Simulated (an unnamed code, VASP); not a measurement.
## One calculation of Al3Co2Ru, two programs

```
Al Co Ru
1.0
     2.92120    0.00000    0.00000
     0.00000    2.92120    0.00000
     0.00000    0.00000    8.67289
Al Co Ru
3 2 1
Direct
  0.00000 0.00000 0.00000
  0.00000 0.00000 0.32761
  0.00000 0.00000 0.67239
  0.50000 0.50000 0.16027
  0.50000 0.50000 0.83973
  0.50000 0.50000 0.50000
```

Alike in both runs: task relaxation of cell and atoms; functional PBE; k mesh 12 × 12 × 6; occupations gaussian, width 0.1 eV; no spin polarisation.

|  | VASP | unnamed code |
| --- | --- | --- |
| version | VASP 6.6.1 | unnamed code |
| potentials or method | VASP PAW PBE potentials, release 64 (Al, Co, Ru_pv) | scalar-relativistic, plane waves, PAW |
| plane-wave cutoff (eV) | 600 | 420 |
| valence electrons in the cell | 41 | 59 |

```tsv
	VASP	unnamed code	unnamed code less VASP
gap on the k mesh at the Fermi level, each at its own relaxed structure (eV)	none	none	-
relaxed volume (Å³/atom)	12.31	12.32	+0.006
relaxed length of the cell vector where the two differ most in proportion (Å)	2.913	2.914	+0.0005
```

A gap of «none» marks a metal or a gap that the smearing closes. VASP's potentials hold 41 valence electrons a cell and the unnamed code's 59, so a difference there can come from the potentials and not from the codes.

Time and hardware:

|  | VASP | unnamed code |
| --- | --- | --- |
| wall time | not given | 121 s |
| run on | 1 core | 1 thread |
| processor | virtual AMD Turin | Intel Xeon at 2.7 GHz |
| launch command | `mpirun -np 1 vasp_std > vasp.out` | `dft run input.yaml --threads 1 --pin off --max-ram 2560MiB --backend cpu --events-out ev --progress --plain --runs-dir out` |

Each run was timed once on a host shared with other jobs, which can slow it. The unnamed code's time covers its whole relaxation, of 5 steps. The unnamed code was a development build.
